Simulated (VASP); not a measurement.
Wanted: the native input for a VASP 6.6.1 run.

```yaml
Task: single point
Functional: LDA
Potentials_or_basis: VASP PAW LDA potentials, release 64 (Cu, I)
Cutoff: 600 eV
k_mesh: 4 × 4 × 6
Occupations: gaussian, width 0.01 eV
Spin: no spin polarisation
Dipole_correction: no
Further_INCAR_settings: ALGO = Normal; EDIFF = 1e-06; NBANDS = 26
```

The structure of CuI lies in POSCAR:

```
CuI
1.0
    3.7331675900     -3.7110863700      0.0000000000
    3.7331675900      3.7110863700      0.0000000000
    0.0000000000      0.0000000000      4.3069976700
Cu I
2 2
Direct
    0.4204388300      0.5795611700      0.7500000000
    0.5795611700      0.4204388300      0.2500000000
    0.7700426800      0.2299573200      0.7500000000
    0.2299573200      0.7700426800      0.2500000000
```

One way to write it, as run:

INCAR

```
SYSTEM = CuI
ALGO = Normal
EDIFF = 1E-6
ENCUT = 600
GGA = CA
GGA_COMPAT = .FALSE.
ISIF = 2
ISMEAR = 0
LASPH = .TRUE.
LCHARG = .FALSE.
LREAL = .FALSE.
LWAVE = .FALSE.
NBANDS = 26
NELM = 120
PREC = Accurate
SIGMA = 0.01
```

KPOINTS

```
k-points
0
G
  4 4 6
  0 0 0
```

Potentials or basis: VASP PAW LDA potentials, release 64 (Cu, I).

Launch:

```console
$ cat potpaw_LDA.64/Cu/POTCAR potpaw_LDA.64/I/POTCAR > POTCAR
$ mpirun -np 1 vasp_std > vasp.out
```

Results of the run:

| Item | Value |
| --- | --- |
| Pressure | -3.1 GPa |
| Largest force | 0.378 eV/Å |
| Band gap on the k mesh | 0.90 eV |

Caveat: the cell stands under tension; spin-orbit coupling is left out, which moves the levels of the heavy elements.

Wall time 37 s on 1 thread of Intel(R) Xeon(R) 6975P-C (Granite Rapids) (shared host), peak memory 0.25 GiB.
